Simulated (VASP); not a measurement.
# Ti3Al (P-62m) in VASP: a series of runs, part 2 of 2

VASP 6.6.1.

## 3. Single point, PBE

This run uses another cell than the first one, of 21.92 Å³/atom.

INCAR reads:

```
SYSTEM = Ti3Al
PREC = Accurate
ENCUT = 520
EDIFF = 1E-6
ISMEAR = 0
SIGMA = 0.1
LREAL = .False.
LASPH = .True.
NELM = 80
ALGO = Normal
ISIF = 2
LWAVE = .False.
LCHARG = .False.
GGA = PE
NBANDS = 28
```

KPOINTS reads:

```
regular mesh
0
Gamma
  6 6 4
  0 0 0
```

POSCAR reads:

```
Ti3Al
1.0
    4.7554029790      0.0000000000      0.0000000000
   -2.3777014895      4.1182997850      0.0000000000
    0.0000000000      0.0000000000      4.4763969276
Ti Al
3 1
Direct
    0.3353416205      0.0000000000      0.0000000000
    0.0000000000      0.3353416205      0.0000000000
    0.6646583795      0.6646583795      0.0000000000
    0.0000000000      0.0000000000      0.5000000000
```

Potentials or basis: VASP PAW PBE potentials, release 64 (Ti_sv, Al).

Command:

```bash
$ cat potpaw_PBE.64/Ti_sv/POTCAR potpaw_PBE.64/Al/POTCAR > POTCAR
$ mpirun -np 1 vasp_std > vasp.out
```

It took 41 s on 1 thread of Intel Xeon 8259CL, shared host; peak memory 0.22 GiB.

Results (log left out):

```
Free energy            : -24.5581 eV
Pressure               : -0.1 GPa
Largest force          : 0.005 eV/Å
Band gap on the k mesh : zero (an odd number of electrons rules out a gap without spin polarisation)
```

Forces in eV/Å, atoms in the order of the input:
```
Ti   0.005  0.000  0.000
Ti  -0.003  0.005  0.000
Ti  -0.003 -0.005  0.000
Al   0.000  0.000  0.000
```

Stress tensor (GPa, compression positive):
```
-0.12  0.00  0.00
 0.00 -0.12  0.00
 0.00  0.00 -0.20
```

Levels at points of the mesh, in eV from the Fermi level:
```
           k point  band 17  band 18  band 19  band 20  band 21  band 22
(0.00, 0.00, 0.00)    -0.59    -0.59    -0.06     0.11     0.11     0.39
(0.50, 0.00, 0.00)    -0.55    -0.53    -0.48    -0.32    -0.22    -0.15
(0.00, 0.00, 0.50)    -0.68    -0.48    -0.04    -0.04     0.05     0.09
(0.50, 0.00, 0.50)    -1.67    -1.58    -0.27    -0.23     0.65     1.01
```

## 4. Relaxation of cell and atoms, PBE

INCAR reads:

```
SYSTEM = Ti3Al
PREC     = Accurate       ! precision mode
ENCUT    = 600            ! plane-wave cutoff, eV
EDIFF    = 1E-6           ! SCF threshold, eV
ISMEAR   = 0              ! smearing method
SIGMA    = 0.1            ! smearing width, eV
LREAL    = .FALSE.        ! projectors in reciprocal space
LASPH    = .TRUE.         ! aspherical terms in the spheres
NELM     = 100            ! most SCF steps
ALGO     = Normal         ! electronic algorithm
ISIF     = 3              ! what is computed and relaxed
LWAVE    = .FALSE.        ! write WAVECAR
LCHARG   = .FALSE.        ! write CHGCAR
GGA      = PE             ! functional
IBRION   = 2              ! ionic algorithm
NSW      = 90             ! ionic steps
EDIFFG   = -0.04          ! ionic threshold
```

KPOINTS reads:

```
Automatic mesh
0
G
  6 6 4
  0 0 0
```

POSCAR reads:

```
Ti3Al
1.0
    3.5831262000      0.0000000000      0.0000000000
   -1.7915631000      3.1030783200      0.0000000000
    0.0000000000      0.0000000000      6.2676812500
Ti Al
3 1
Direct
    0.3241375600      0.0000000000      0.0000000000
    0.0000000000      0.3241375600      0.0000000000
    0.6758624400      0.6758624400      0.0000000000
    0.0000000000      0.0000000000      0.5000000000
```

Potentials or basis: VASP PAW PBE potentials, release 64 (Ti_sv, Al).

Command:

```bash
$ cat potpaw_PBE.64/Ti_sv/POTCAR potpaw_PBE.64/Al/POTCAR > POTCAR
$ mpirun -np 1 vasp_std > vasp.out
```

OUTCAR:

```text
SYSTEM = Ti3Al
   PREC = Accurate
   ENCUT = 600
   EDIFF = 1E-6
   ISMEAR = 0
   LREAL = .FALSE.
   LASPH = .TRUE.
   NELM = 100
   ISIF = 3
   GGA = PE
   IBRION = 2
   NSW = 90
   EDIFFG = -0.04

 ion  position               nearest neighbor table
   1  0.324  0.000  0.000-   2 2.01   3 2.01   3 2.10   2 2.10   2 2.10   3 2.10
   2  0.000  0.324  0.000-   1 2.01   3 2.01   1 2.10   3 2.10   3 2.10   1 2.10
   3  0.676  0.676  0.000-   1 2.01   2 2.01   1 2.10   2 2.10   2 2.10   1 2.10
   4  0.000  0.000  0.500-

  LATTYP: Found a hexagonal cell.
 ALAT       =     3.5831262000
 C/A-ratio  =     1.7492214620

  Lattice vectors:

 A1 = (   3.5831262000,   0.0000000000,   0.0000000000)
 A2 = (  -1.7915631000,   3.1030783200,   0.0000000000)
 A3 = (   0.0000000000,   0.0000000000,   6.2676812500)

Analysis of symmetry for initial positions (statically):
=====================================================================
 Subroutine PRICEL returns:
 Original cell was already a primitive cell.

 Routine SETGRP: Setting up the symmetry group for a
 hexagonal supercell.

 Subroutine GETGRP returns: Found 12 space group operations
 (whereof 12 operations were pure point group operations)
 out of a pool of 24 trial point group operations.
[... 156 lines left out ...]

 number of electron      38.9999997 magnetization

 Free energy of the ion-electron system (eV)
  ---------------------------------------------------
  ext. energy  EPLUGINS =         0.00000000
  ---------------------------------------------------
  free energy    TOTEN  =       -14.94707562 eV

  energy without entropy =      -14.93063654  energy(sigma->0) =      -14.93885608

------------------------ aborting loop because EDIFF is reached ----------------------------------------

  FORCE on cell =-STRESS in cart. coord.  units (eV):
  Direction    XX          YY          ZZ          XY          YZ          ZX
  --------------------------------------------------------------------------------------
  -------------------------------------------------------------------------------------
  Total       37.1578070     37.1578072     -8.8875235      0.0000000     -0.0000000     -0.0000000
  in kB      854.2773938    854.2773970   -204.3288078      0.0000000     -0.0000000     -0.0000000
  external PRESSURE =     501.4086610 kB  Pullay stress =       0.0000000 kB
[... 1204 lines left out ...]
     22       7.4890      0.00000
     23       7.4893      0.00000

[... ionic steps 4 to 9 ...]

--------------------------------------- Ionic step       10  -------------------------------------------

 number of electron      39.0000035 magnetization

------------------------ aborting loop because EDIFF is reached ----------------------------------------
[... 71 lines left out ...]
--------------------------------------- Ionic step       12  -------------------------------------------

 number of electron      39.0000034 magnetization

 Free energy of the ion-electron system (eV)
  ---------------------------------------------------
  ext. energy  EPLUGINS =         0.00000000
  ---------------------------------------------------
  free energy    TOTEN  =       -24.49235208 eV

  energy without entropy =      -24.46565353  energy(sigma->0) =      -24.47900281

 E-fermi :   5.6795     XC(G=0):  -9.8532

 val. band max:        5.6594171665   @ k =   0.0000   0.0000   0.2500
 cond. band min:       5.6808173831   @ k =   0.5000  -0.0000   0.0000
 fundamental gap:      0.0214002166
 Fermi energy:         5.6795316999
[... 575 lines left out ...]
  FREE ENERGIE OF THE ION-ELECTRON SYSTEM (eV)
  ---------------------------------------------------
  free  energy   TOTEN  =       -24.4923520835 eV

  energy  without entropy=      -24.4656535295  energy(sigma->0) =      -24.47900281

 reached required accuracy - stopping structural energy minimisation
```

OSZICAR:

```text
N       E                     dE             d eps       ncg     rms          rms(c)
DAV:   1     0.531177283822E+03    0.53118E+03   -0.23183E+04   966   0.220E+03
DAV:   2     0.399986145758E+02   -0.49118E+03   -0.48612E+03   987   0.613E+02
DAV:   3    -0.153305583031E+02   -0.55329E+02   -0.54917E+02  1657   0.185E+02
[... 155 lines left out ...]
DAV:   4    -0.244922236179E+02    0.12898E-03   -0.17847E-03  1526   0.197E-01    0.516E-02
DAV:   5    -0.244923250725E+02   -0.10145E-03   -0.22956E-04  1407   0.103E-01    0.296E-02
DAV:   6    -0.244923543064E+02   -0.29234E-04   -0.20848E-04  1378   0.782E-02    0.716E-03
DAV:   7    -0.244923520325E+02    0.22739E-05   -0.21031E-05  1358   0.288E-02    0.577E-03
DAV:   8    -0.244923520835E+02   -0.51057E-07   -0.12371E-06   810   0.775E-03
  12 F= -.24492352E+02 E0= -.24479003E+02  d E =-.876372E-03
```

Wall time 8.1 min (1 thread of Intel Xeon 8259CL, shared host); peak memory 0.23 GiB.

What came out:

* Free energy: -24.4924 eV
* Relaxed volume: 21.83 Å³/atom
* Relaxed cell: a = 4.732 Å, b = 4.732 Å, c = 4.502 Å, α = 90.00°, β = 90.00°, γ = 120.00°
* Space group after relaxing (to 0.1 Å): P-62m (No. 189)
* Energy gained by relaxing: 2386.3 meV/atom
* Ionic steps: 12
* Pressure after relaxing: 0.0 GPa
* Largest force after relaxing: 0.034 eV/Å
* Band gap on the k mesh: zero (an odd number of electrons rules out a gap without spin polarisation)

Forces in eV/Å, atoms in the order of the input:
```
Ti   0.034  0.000  0.000
Ti  -0.017  0.029  0.000
Ti  -0.017 -0.029  0.000
Al   0.000  0.000  0.000
```

The path:
```csv
step,energy change (eV),largest force (eV/Å),pressure (GPa),volume (Å³)
1,0.0000,2.3981,50.14,69.69
2,-7.1244,0.4326,-11.54,130.48
3,-8.1982,0.6558,-4.53,104.94
4,-8.2044,0.6578,-5.12,106.23
5,-8.9873,0.5722,-3.84,96.54
6,-7.3331,3.4578,30.79,66.85
7,-9.3917,0.3499,-0.88,89.27
8,-9.4821,0.0969,3.55,83.28
9,-9.4879,0.0086,2.47,84.50
10,-9.5444,0.0156,-0.29,87.65
11,-9.5444,0.0158,-0.22,87.66
12,-9.5453,0.0337,-0.01,87.32
```

Final structure:
```
Ti Al
1.0
     4.73237    0.00000    0.00000
    -2.36619    4.09835    0.00000
     0.00000    0.00000    4.50234
Ti Al
3 1
Direct
  0.33429 0.00000 0.00000
  0.00000 0.33429 0.00000
  0.66571 0.66571 0.00000
  0.00000 0.00000 0.50000
```

Caveat: the volume moved by over 15 % at a fixed basis, so the end points are rough; the highest band is partly filled, so the run has too few bands.

## 5. Overview

| task | cell | cutoff (eV) | gap on the mesh (eV) | pressure (GPa) | largest force (eV/Å) |
| --- | --- | --- | --- | --- | --- |
| single point | a = 3.583, b = 3.583, c = 6.268 Å, angles 90.0, 90.0, 120.0°, 4 atoms, atomic positions A | 520 | none | 50.1 | 2.40 |
| single point | a = 4.755, b = 4.755, c = 4.476 Å, angles 90.0, 90.0, 120.0°, 4 atoms, atomic positions B | 520 | none | -0.1 | 0.01 |
| relaxation of cell and atoms | relaxed from a = 3.583, b = 3.583, c = 6.268 Å, angles 90.0, 90.0, 120.0°, 4 atoms, atomic positions A | 600 | none | 0.0 | 0.03 |

Alike in all rows: level PBE; potentials or basis VASP PAW PBE potentials, release 64 (Ti_sv, Al); no spin polarisation; k mesh 6 × 6 × 4; smearing gaussian 0.1 eV.

Caveats: atoms lie so close that the PAW spheres overlap strongly, which falsifies energies and pressures (at least some runs); the stress differs along the axes, from -20 to 85 GPa (at least some runs); forces of over 1 eV/Å act on the atoms, so gaps and moduli don't describe the material at rest (at least some runs); the volume moved by over 15 % at a fixed basis, so the end points are rough (at least some runs); the highest band is partly filled, so the run has too few bands (at least some runs).

Absolute energies hang on the potentials; compare differences alone.

The gap in the log of VASP goes by the Fermi energy; the results here count the filled bands.